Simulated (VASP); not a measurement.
# Ta8O19 (a cell with a defect) in VASP: single point with PBEsol

Aim: the single point of Ta8O19 (a cell with a defect) with PBEsol.

All numbers are computed with VASP 6.6.1; they aren't measurements. Logs are shortened: lines on timing, memory, paths and dates and some standing lists are left out, and cuts for length are marked.

### Step 1. The cell of the first run

The cell holds a defect, 27 atoms: a = 12.505 Å, b = 6.727 Å, c = 13.272 Å, α = 68.64°, β = 30.07°, γ = 81.29°.

### Step 2. Single point, PBEsol

Input file INCAR:

```
PREC = Accurate
ENCUT = 520
EDIFF = 1E-6
ISMEAR = -1
SIGMA = 0.01
LREAL = F
LASPH = T
NELM = 120
ALGO = Normal
ISIF = 2
LWAVE = F
LCHARG = F
GGA = PS
NBANDS = 120
GGA_COMPAT = F
```

Input file KPOINTS:

```
Automatic mesh
0
Gamma
  1 1 1
```

Input file POSCAR:

```
Ta8O19
1.0
    0.0000000000     11.9846651800      3.5696847700
    5.7020527300      0.0000000000      3.5696847700
    5.7020527300     11.9846651800      0.0000000000
Ta O
8 19
Direct
    0.1377247008      0.3489807402      0.7110082298
    0.6122027455      0.8405367355      0.2395130802
    0.3797423002      0.2038081067      0.7470391157
    0.8784323875      0.6651170728      0.2736173188
    0.2580412151      0.1726660039      0.3987578595
    0.7736411004      0.7011849247      0.8825591106
    0.2146213770      0.2981166147      0.1292424638
    0.7050616559      0.8130046018      0.6376731438
    0.3450101684      0.4829450126      0.6167298408
    0.8236261153      0.1281688523      0.0036445552
    0.1514044991      0.9036023832      0.9785154274
    0.6857918215      0.3774790958      0.4315560392
    0.4868768787      0.4698725880      0.1508529941
    0.9448253124      0.0207703135      0.7088707819
    0.0146259410      0.9923414053      0.3304604622
    0.5155551094      0.4979167328      0.8619880887
    0.3727397080     -0.0628868578      0.3651304676
    0.9818868128      0.5558301997      0.7536597951
    0.0455715036      0.4823574653      0.2380292436
    0.5379142593      1.0003644275      0.7211112349
    0.2824257950      0.2470108701      0.5142062224
    0.6903149758      0.6920059623      0.1000794873
    0.2799616268      0.3056965292      0.9244597553
    0.7291613078      0.7161850833      0.4961919898
    0.7345878690      0.8016390959      0.2706735062
    0.2147386433      0.2021743605      0.2886076671
    0.7645806421      0.7898849081      0.7357258521
```

Potentials or basis: VASP PAW PBE potentials, release 64 (Ta_pv, O).

Started as:

```sh
> cat potpaw_PBE.64/Ta_pv/POTCAR potpaw_PBE.64/O/POTCAR > POTCAR
> mpirun -np 1 vasp_gam > vasp.out
```

OUTCAR:

```text
PREC = Accurate
   ENCUT = 520
   EDIFF = 1E-6
   ISMEAR = -1
   LREAL = F
   LASPH = T
   NELM = 120
   ISIF = 2
   GGA = PS

 ion  position               nearest neighbor table
   1  0.138  0.349  0.711-  21 1.82   9 1.84  10 1.97  18 1.97   3 3.41   2 3.45
   2  0.612  0.841  0.240-  22 1.82  10 1.83  25 1.86  17 1.93   9 2.59   1 3.45
   3  0.380  0.204  0.747-  23 1.84  12 1.90  11 1.93  20 2.06   9 2.32   1 3.41   4 3.44
   4  0.878  0.665  0.274-  24 1.82  11 1.87  12 1.91  25 1.92  19 2.01   3 3.44
   5  0.258  0.173  0.399-  17 1.87  14 1.89  26 1.90  13 1.91  21 2.03   6 3.41
   6  0.774  0.701  0.883-  18 1.84  13 1.87  27 1.92  14 1.94  22 2.03   5 3.41
   7  0.215  0.298  0.129-  19 1.82  16 1.87  15 1.90  26 1.98  23 2.03   8 3.55   8 3.59
   8  0.705  0.813  0.638-  20 1.84  15 1.89  16 1.92  27 1.94  24 1.97   7 3.55   7 3.59
   9  0.345  0.483  0.617-   1 1.84   3 2.32   2 2.59
  10  0.824  0.128  0.004-   2 1.83   1 1.97
  11  0.151  0.904  0.979-   4 1.87   3 1.93
  12  0.686  0.377  0.432-   3 1.90   4 1.91
  13  0.487  0.470  0.151-   6 1.87   5 1.91
  14  0.945  0.021  0.709-   5 1.89   6 1.94
  15  0.015  0.992  0.330-   8 1.89   7 1.90
[... 10 lines left out ...]
  26  0.215  0.202  0.289-   5 1.90   7 1.98
  27  0.765  0.790  0.736-   6 1.92   8 1.94

  LATTYP: Found a face centered orthorhombic cell.
 ALAT       =     7.1393695400
 B/A-ratio  =     1.5973546958
 C/A-ratio  =     3.3573455227

  Lattice vectors:

 A1 = (   5.7020527300,  11.9846651800,   0.0000000000)
 A2 = (   0.0000000000,  11.9846651800,   3.5696847700)
 A3 = (   5.7020527300,   0.0000000000,   3.5696847700)

Analysis of symmetry for initial positions (statically):
=====================================================================
 Subroutine PRICEL returns:
 Original cell was already a primitive cell.

 Routine SETGRP: Setting up the symmetry group for a
 face centered orthorhombic supercell.

 Subroutine GETGRP returns: Found  1 space group operations
 (whereof  1 operations were pure point group operations)
 out of a pool of  8 trial point group operations.

The static configuration has the point symmetry C_1 .

Analysis of symmetry for dynamics (positions and initial velocities):
=====================================================================
 Subroutine PRICEL returns:
 Original cell was already a primitive cell.

 Routine SETGRP: Setting up the symmetry group for a
[... 134 lines left out ...]
   EDIFFG = 0.1E-04   stopping-criterion for IOM
   NSW    =      0    number of steps for IOM
   IBRION =     -1    ionic relax: 0-MD 1-quasi-New 2-CG
   NFREE  =      0    steps in history (QN), initial steepest desc. (CG)
   ISIF   =      2    stress and relaxation
   ISYM   =      2    0-nonsym 1-usesym 2-fastsym
   POTIM  = 0.5000    time-step for ionic-motion
   TEBEG  =    0.0;   TEEND  =   0.0 temperature during run
   PSTRESS=    0.0 pullay stress
   NELECT =     202.0000    total number of electrons
   NUPDOWN=      -1.0000    fix difference up-down
   EMIN   =  10.00;   EMAX   =-10.00  energy-range for DOS
   EFERMI =   0.00;   METHOD = LEGACY
   ISMEAR =    -1;   SIGMA  =   0.01  broadening in eV -4-tet -1-fermi 0-gaus
   EFERMI_NEDOS =   21; number of points for ismear=-14 and -15
   IALGO  =     38    algorithm
   IMIX   =      4    mixing-type and parameters
     AMIX     =   0.40;   BMIX     =  1.00
     AMIX_MAG =   1.60;   BMIX_MAG =  1.00
  volume/ion in A,a.u.               =      18.07       121.94
  Fermi-wavevector in a.u.,A,eV,Ry     =   1.220168  2.305783 20.256488  1.488810
  Thomas-Fermi vector in A             =   2.355395
   LORBIT       =      0    0 simple, 1 ext, 2 COOP (PROOUT), +10 PAW based schemes
   GGA     = PS    functional components
   LHFCALC =     F    Hartree Fock is set to
   AEXX    =    0.0000 exact exchange contribution
   IVDW    =     0    specifies the selected vdW correction
   LEPSILON=     F    determine dielectric tensor
   LRPA    =     F    only Hartree local field effects (RPA)
 non-spin polarized calculation
  energy-cutoff  :      520.00
  volume of cell :      487.88
 maximum number of plane-waves:      6579
 NGX is ok and might be reduce to    96
   NGX = 47   NGY = 25   NGZ = 49

 number of electron     202.0000004 magnetization

 Free energy of the ion-electron system (eV)
  ---------------------------------------------------
  ext. energy  EPLUGINS =         0.00000000
  ---------------------------------------------------
  free energy    TOTEN  =      -269.93331896 eV

  energy without entropy =     -269.93331896  energy(sigma->0) =     -269.93331896

 E-fermi :   2.1684     XC(G=0):  -8.5439

 val. band max:        1.8767581601   @ k =   0.0000   0.0000   0.0000
 cond. band min:       2.4646418206   @ k =   0.0000   0.0000   0.0000
 fundamental gap:      0.5878836605
 Fermi energy:         2.1683818565

 k-point     1 :       0.0000    0.0000    0.0000
  band No.  band energies     occupation
      1     -35.0981      2.00000
      2     -35.0433      2.00000
      3     -35.0284      2.00000
      4     -34.9722      2.00000
      5     -34.9436      2.00000
      6     -34.9068      2.00000
[... 105 lines left out ...]
    112       4.0575      0.00000
    113       4.1218      0.00000
 [bands above 113 left out]

------------------------ aborting loop because EDIFF is reached ----------------------------------------

  FORCE on cell =-STRESS in cart. coord.  units (eV):
  Direction    XX          YY          ZZ          XY          YZ          ZX
  --------------------------------------------------------------------------------------
  -------------------------------------------------------------------------------------
  Total        4.7713466     -8.8987890     16.7792604      2.5533669      7.0824529      0.0592330
  in kB       15.6687573    -29.2229797     55.1018780      8.3850723     23.2582632      0.1945170
  external PRESSURE =      13.8492185 kB  Pullay stress =       0.0000000 kB

 VOLUME and BASIS-vectors are now :
 -----------------------------------------------------------------------------
  energy-cutoff  :      520.00
  volume of cell :      487.88
      direct lattice vectors                 reciprocal lattice vectors
     0.000000000 11.984665180  3.569684770    -0.087687719  0.041719981  0.140068390
     5.702052730  0.000000000  3.569684770     0.087687719 -0.041719981  0.140068390
     5.702052730 11.984665180  0.000000000     0.087687719  0.041719981 -0.140068390

 POSITION                                       TOTAL-FORCE (eV/Angst)
 -----------------------------------------------------------------------------------
      6.04411     10.17178      1.73739         0.127616     -0.058636     -0.094840
      6.15850     10.20753      5.18582         0.139037      0.019227     -0.175236
      5.42178     13.50410      2.08309        -0.061921     -0.097983     -0.015470
      5.35271     13.80693      5.50999        -0.108289     -0.006543      0.000237
      3.25829      7.87152      1.53749         0.045365      0.000843      0.033140
      9.03059     19.84900      5.26466         0.087669     -0.017599      0.012899
[... 19 lines left out ...]
      2.79847      6.03244      1.48825        -0.015753     -0.043932     -0.019161
      8.69911     17.98067      5.54895         0.000303     -0.018505      0.025438
 -----------------------------------------------------------------------------------
    total drift:                               -0.000073     -0.000272     -0.000032

  FREE ENERGIE OF THE ION-ELECTRON SYSTEM (eV)
  ---------------------------------------------------
  free  energy   TOTEN  =      -269.9333189579 eV

  energy  without entropy=     -269.9333189579  energy(sigma->0) =     -269.93331896
```

OSZICAR:

```text
N       E                     dE             d eps       ncg     rms          rms(c)
DAV:   1     0.267310580825E+04    0.26731E+04   -0.12218E+05   256   0.171E+03
DAV:   2    -0.272296894646E+02   -0.27003E+04   -0.26178E+04   312   0.491E+02
DAV:   3    -0.312505950793E+03   -0.28528E+03   -0.28313E+03   272   0.166E+02
[... 11 lines left out ...]
DAV:  15    -0.269933266134E+03   -0.30489E-03   -0.25906E-04   280   0.447E-02    0.169E-02
DAV:  16    -0.269933305818E+03   -0.39684E-04   -0.33147E-05   272   0.196E-02    0.759E-03
DAV:  17    -0.269933316851E+03   -0.11034E-04   -0.17234E-05   264   0.134E-02    0.490E-03
DAV:  18    -0.269933318508E+03   -0.16565E-05   -0.25955E-06   192   0.646E-03    0.261E-03
DAV:  19    -0.269933318958E+03   -0.45024E-06   -0.13991E-06   200   0.379E-03
   1 F= -.26993332E+03 E0= -.26993332E+03  d E =-.213795E-12
```

Run time: 3 min. Hardware: 1 thread of Intel Xeon 8481C, shared host; peak memory 0.88 GiB.

What came out:

* Free energy: -269.9333 eV
* Pressure: 1.4 GPa
* Largest force: 0.225 eV/Å

Forces on the atoms (eV/Å):
```
Ta   0.128 -0.059 -0.095
Ta   0.139  0.019 -0.175
Ta  -0.062 -0.098 -0.015
Ta  -0.108 -0.007  0.000
Ta   0.045  0.001  0.033
Ta   0.088 -0.018  0.013
Ta  -0.131  0.020 -0.016
Ta  -0.066  0.043 -0.022
O    0.024  0.162  0.149
O    0.023 -0.028  0.107
O   -0.037 -0.021  0.056
O   -0.106 -0.039  0.018
O    0.025 -0.023 -0.026
O    0.116  0.004 -0.027
O   -0.081  0.000 -0.001
O   -0.052  0.053  0.035
O   -0.057  0.011 -0.056
O   -0.111  0.059  0.026
O    0.156 -0.043  0.004
O    0.141 -0.087  0.006
O   -0.174 -0.029  0.029
O   -0.171 -0.046 -0.032
O    0.135  0.059  0.005
O    0.124  0.048 -0.045
O    0.029  0.079  0.023
O   -0.016 -0.044 -0.019
O    0.000 -0.019  0.025
```

Stress tensor (GPa, compression positive):
```
 1.57  0.84  0.02
 0.84 -2.92  2.33
 0.02  2.33  5.51
```

Caveat: the k points lie up to 1.07 Å⁻¹ apart, too coarse for converged energies, forces and pressures; the PAW data sets were made with another functional, which shifts forces and pressure a little; spin-orbit coupling is left out, which moves the levels of the heavy elements.
